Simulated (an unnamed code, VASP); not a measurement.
## FeNi3 in VASP and in the unnamed code

File INCAR:

```
SYSTEM = FeNi3
PREC = Accurate
ENCUT = 520
EDIFF = 1E-6
ISMEAR = 0
SIGMA = 0.1
LREAL = .FALSE.
LASPH = .TRUE.
NELM = 150
ALGO = Normal
ISIF = 2
LWAVE = .FALSE.
LCHARG = .FALSE.
ISPIN = 2
MAGMOM = 3.2 0.75 0.75 0.75
LORBIT = 11
LMAXMIX = 4
GGA = PE
NBANDS = 31
```

KPOINTS

```
regular mesh
0
G
  12 12 12
  0 0 0
```

Contents of POSCAR:

```
FeNi3
1.0
    3.4019565496      0.0000000000      0.0000000000
    0.0000000000      3.4019565496      0.0000000000
    0.0000000000      0.0000000000      3.4019565496
Fe Ni
1 3
Direct
    0.0000000000      0.0000000000      0.0000000000
    0.0000000000      0.5000000000      0.5000000000
    0.5000000000      0.5000000000      0.0000000000
    0.5000000000      0.0000000000      0.5000000000
```

Input for the unnamed code:

```yaml
crystal:
  lattice:
    - [3.4019565496, 0.0, 0.0]
    - [0.0, 3.4019565496, 0.0]
    - [0.0, 0.0, 3.4019565496]
  atoms:
    - { symbol: Fe, position: [0.0, 0.0, 0.0], spin: 3.2 }
    - { symbol: Ni, position: [0.0, 0.5, 0.5], spin: 0.75 }
    - { symbol: Ni, position: [0.5, 0.5, 0.0], spin: 0.75 }
    - { symbol: Ni, position: [0.5, 0.0, 0.5], spin: 0.75 }
basis:
  ecutwfc: 420
kpoints:
  mp_grid: { grid: [12, 12, 12] }
hamiltonian:
  xc: pbe
scf:
  occupations: { method: gaussian, width: 0.1 }
output:
  forces: true
  stress: true
  eigenvalues: true
  populations: true
magnetization:
  spin_polarized: true
```

Change from the starting cell: equal strain along all axes, cell held, atoms relaxed: -4.0 %.

Alike in both runs: task single point; functional PBE; k mesh 12 × 12 × 12; occupations gaussian, width 0.1 eV; collinear spin.

```csv
,VASP,unnamed code
version,VASP 6.6.1,unnamed code
potentials or method,"VASP PAW PBE potentials, release 64 (Fe, Ni)","scalar-relativistic, plane waves, PAW"
plane-wave cutoff (eV),520,420
valence electrons in the cell,38,70
```

|  | VASP | unnamed code | unnamed code less VASP |
| --- | --- | --- | --- |
| gap on the k mesh at the Fermi level (eV) | none | none | - |
| pressure (GPa) | 31.8 | 32.4 | +0.62 |
| net moment per atom (μB) | 1.17 | 1.17 | +0.009 |
| size of the moment on the site where the two differ most (μB) | 0.62 | 0.69 | +0.063 |

Site moments also hang on the region over which each program counts them. A gap of «none» marks a metal or a gap that the smearing closes. Both programs put the cell under a high pressure, so it lies far from rest at this level. With one functional, cell and mesh, what is left measures potentials, basis and numerics. VASP's potentials hold 38 valence electrons a cell and the unnamed code's 70, so a difference there can come from the potentials and not from the codes.
